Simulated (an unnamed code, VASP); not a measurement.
# Two plane-wave programs on Te2Mo

INCAR

```
SYSTEM = Te2Mo
PREC = Accurate
ENCUT = 400
EDIFF = 1E-6
ISMEAR = 0
SIGMA = 0.02
LREAL = .FALSE.
LASPH = .TRUE.
NELM = 120
ALGO = Normal
ISIF = 2
LWAVE = .FALSE.
LCHARG = .FALSE.
LDIPOL = .TRUE.
IDIPOL = 3
DIPOL = 0.5 0.5 0.500
GGA = PE
IVDW = 12
NBANDS = 20
GGA_COMPAT = .FALSE.
NELMDL = -8
```

KPOINTS

```
Automatic mesh
0
G
  9 9 1
  0 0 0
```

Contents of POSCAR:

```
Te2Mo
1.0
    3.3640000000      0.0000000000      0.0000000000
   -1.6820000000      2.9133094583      0.0000000000
    0.0000000000      0.0000000000     32.0000000000
Mo Te
1 2
Direct
    0.0000000000      0.0000000000      0.5000000000
    0.3333333333      0.6666666667      0.5597187500
    0.3333333333      0.6666666667      0.4402812500
```

Input for the unnamed code:

```yaml
crystal:
  lattice:
    - [3.364, 0.0, 0.0]
    - [-1.682, 2.9133094583, 0.0]
    - [0.0, 0.0, 32.0]
  atoms:
    - { symbol: Mo, position: [0.0, 0.0, 0.5] }
    - { symbol: Te, position: [0.3333333333, 0.6666666667, 0.55971875] }
    - { symbol: Te, position: [0.3333333333, 0.6666666667, 0.44028125] }
  periodic: [true, true, false]
basis:
  ecutwfc: 420
kpoints:
  mp_grid: { grid: [9, 9, 1] }
hamiltonian:
  xc: pbe
  pseudopotentials: { kind: paw, paw: { folder: soft_1 } }
  dispersion: d3bj
scf:
  occupations: { method: gaussian, width: 0.02 }
output:
  forces: true
  stress: true
  eigenvalues: true
```

Alike in both runs: task single point; functional PBE; dispersion D3(BJ); k mesh 9 × 9 × 1; occupations gaussian, width 0.02 eV; no spin polarisation.

```csv
,VASP,unnamed code
version,VASP 6.6.1,unnamed code
potentials or method,"VASP PAW PBE potentials, release 64 (Mo_sv, Te), cutoff 400 eV","scalar-relativistic, plane waves, PAW"
valence electrons in the cell,26,46
```

|  | VASP | unnamed code | unnamed code less VASP |
| --- | --- | --- | --- |
| gap on the k mesh at the Fermi level (eV) | 0.86 | 0.86 | -0.002 |
| least direct gap on the mesh (eV) | 1.36 | 1.36 | -0.003 |
| rms of the force components (eV/Å) | 0.230 | 0.235 | +0.0055 |

Atom by atom the forces differ by 0.005 eV/Å (rms over components). VASP's potentials hold 26 valence electrons a cell and the unnamed code's 46, so a difference there can come from the potentials and not from the codes.

Neither program's run includes spin-orbit coupling.

Run times:

- unnamed code: 11 s of wall time on 1 thread of an Arm Neoverse V2, started by `dft run input.yaml --threads 1 --pin off --max-ram 3072MiB --backend cpu --events-out ev --progress --plain --runs-dir out`.

Each time is that of a single run on a host shared with other jobs, which can slow it. A run may also have computed things that aren't shown. The unnamed code was a development build. These times show the scale of the cost.
